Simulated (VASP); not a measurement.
Input of a VASP 6.6.1 run:

Contents of INCAR:

```
PREC     = Accurate       # precision mode
ENCUT    = 600            # plane-wave cutoff, eV
EDIFF    = 1E-7           # SCF threshold, eV
ISMEAR   = 0              # smearing method
SIGMA    = 0.2            # smearing width, eV
LREAL    = F              # projectors in reciprocal space
LASPH    = T              # aspherical terms in the spheres
NELM     = 120            # most SCF steps
ALGO     = Normal         # electronic algorithm
ISIF     = 3              # what is computed and relaxed
LWAVE    = F              # write WAVECAR
LCHARG   = F              # write CHGCAR
GGA      = PE             # functional
IBRION   = 2              # ionic algorithm
NSW      = 36             # ionic steps
EDIFFG   = -0.08          # ionic threshold
GGA_COMPAT= F            
NELMIN   = 4
```

Contents of KPOINTS:

```
regular mesh
0
Gamma
  4 4 4
```

POSCAR

```
Si2N
1.0
    4.5677281000      0.0000000000      0.0000000000
    0.0000000000      4.5677281000      0.0000000000
    0.0000000000      0.0000000000      4.5677281000
Si N
4 2
Direct
    0.7500000000      0.7500000000      0.7500000000
    0.2500000000      0.2500000000      0.7500000000
    0.2500000000      0.7500000000      0.2500000000
    0.7500000000      0.2500000000      0.2500000000
    0.0000000000      0.0000000000      0.0000000000
    0.5000000000      0.5000000000      0.5000000000
```

Potentials or basis: VASP PAW PBE potentials, release 64 (Si, N).

Launch:

```bash
$ cat potpaw_PBE.64/Si/POTCAR potpaw_PBE.64/N/POTCAR > POTCAR
$ mpirun -np 1 vasp_std > vasp.out
```

Q: Predict the space group after relaxing (to 0.1 Å).

A: Pn-3m (No. 224).

Q: Estimate the relaxed cell.

A: a = 4.202 Å, b = 4.202 Å, c = 4.202 Å, α = 90.00°, β = 90.00°, γ = 90.00°.

Step by step:
```csv
step,energy change (eV),largest force (eV/Å),pressure (GPa),volume (Å³)
1,0.0000,0.0000,-17.32,95.30
2,-1.4742,0.0000,1.18,73.53
3,-1.4766,0.0000,0.00,74.17
```

Caveat: the volume moved by over 15 % at a fixed basis, so the end points are rough.

The PBE cell relaxation behind this (6 atoms in its input) needed 35 s (wall time) on one MPI rank of Intel Xeon 8481C. The host was shared with other jobs.
